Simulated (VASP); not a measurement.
The system is Y2Be2Pb.

```
CELL_PARAMETERS angstrom
4.21933 0.00000 0.00000
0.00000 4.21933 0.00000
0.00000 0.00000 5.72339
ATOMIC_POSITIONS crystal
Y 0.00000 0.50000 0.50000
Y 0.50000 0.00000 0.50000
Be 0.50000 0.50000 0.24000
Be 0.50000 0.50000 0.76000
Pb 0.00000 0.00000 0.00000
```

The cell was generated, and may not be a known phase.

```yaml
Program: VASP 6.6.1
Task: relaxation of cell and atoms
Functional: PBE
Potentials_or_basis: VASP PAW PBE potentials, release 64 (Y_sv, Be, Pb_d)
Cutoff: 600 eV
k_mesh: 4 × 4 × 4
Occupations: gaussian, width 0.1 eV
Spin: no spin polarisation
```

At the start: pressure 9.5 GPa; volume 20.38 Å³/atom.

Question: Where does the relaxation end?

Answer: Over 35 steps the energy falls by 623.1 meV/atom and the volume is 22.85 Å³/atom (+12.2 %); space group P4/mmm (No. 123, to 0.1 Å) before and after.

Step by step:
| step | energy change (eV) | largest force (eV/Å) | pressure (GPa) | volume (Å³) |
| --- | --- | --- | --- | --- |
| 1 | 0.0000 | 2.5528 | 9.51 | 101.89 |
| 2 | -1.1106 | 1.0785 | -1.03 | 120.63 |
| 3 | -1.1608 | 0.8559 | -2.73 | 126.17 |
| 4 | -1.5135 | 0.6478 | -1.91 | 121.33 |
| 5 | -0.8556 | 7.1968 | 6.56 | 105.74 |
| 6 | -1.6333 | 0.5077 | -1.37 | 118.69 |
| 7 | -1.8373 | 1.3897 | 1.10 | 112.35 |
| 8 | -1.8370 | 0.6128 | 0.13 | 114.19 |
| 9 | -1.8458 | 0.9034 | 0.51 | 113.43 |
| 10 | -2.0342 | 1.6593 | 1.00 | 112.40 |
| 11 | -2.1958 | 3.5517 | 2.82 | 109.32 |
| 12 | -0.5915 | 7.1719 | 13.23 | 97.92 |
| 13 | -2.0024 | 4.7597 | 3.42 | 108.72 |
| 14 | -1.8838 | 6.9619 | 7.22 | 104.11 |
| 15 | -1.9861 | 6.0607 | 5.00 | 106.53 |
| 16 | -1.9566 | 6.5039 | 6.02 | 105.47 |
| 17 | -1.9728 | 6.4862 | 6.04 | 105.46 |
| 18 | -2.0175 | 6.4137 | 6.07 | 105.43 |
| 19 | -2.0790 | 6.2294 | 6.13 | 105.33 |
| 20 | -2.0533 | 5.7150 | 6.35 | 104.96 |
| 21 | -2.0882 | 6.0251 | 6.19 | 105.18 |
| 22 | -2.1443 | 5.7808 | 6.02 | 105.33 |
| 23 | -2.2998 | 5.0909 | 5.52 | 105.80 |
| 24 | -2.5597 | 3.8959 | 4.63 | 106.73 |
| 25 | -2.9084 | 1.9524 | 3.09 | 108.61 |
| 26 | -3.0705 | 1.0084 | 1.23 | 112.39 |
| 27 | -3.0850 | 0.5066 | 1.50 | 111.64 |
| 28 | -3.0855 | 0.4088 | 1.55 | 111.50 |
| 29 | -3.0928 | 0.3440 | 1.30 | 111.91 |
| 30 | -3.1081 | 0.1603 | 0.61 | 113.15 |
| 31 | -3.1115 | 0.1627 | -0.70 | 115.65 |
| 32 | -3.1143 | 0.0407 | -0.19 | 114.64 |
| 33 | -3.1143 | 0.0327 | -0.16 | 114.58 |
| 34 | -3.1147 | 0.0218 | -0.12 | 114.50 |
| 35 | -3.1154 | 0.0108 | -0.03 | 114.27 |

Final structure:
```yaml
crystal:
  lattice:
    - [5.38632, 0.00000, 0.00000]
    - [0.00000, 5.38632, 0.00000]
    - [0.00000, 0.00000, 3.93875]
  atoms:
    - { symbol: Y, position: [0.00000, 0.50000, 0.50000] }
    - { symbol: Y, position: [0.50000, 0.00000, 0.50000] }
    - { symbol: Be, position: [0.50000, 0.50000, 0.25267] }
    - { symbol: Be, position: [0.50000, 0.50000, 0.74733] }
    - { symbol: Pb, position: [0.00000, 0.00000, 0.00000] }
```

Caveat: the k points lie up to 0.40 Å⁻¹ apart in the final cell, too coarse for converged energies and pressures of a metal; a cell axis changed by over 15 % at a fixed basis, so the end point is rough.

Cost: the PBE cell relaxation behind this (5 atoms in its input) needed 28 min on one MPI rank of Intel Xeon Platinum 8259CL (Skylake/Cascade Lake). Command: `mpirun -np 1 vasp_std > vasp.out`. The host was shared, so the time is rough.
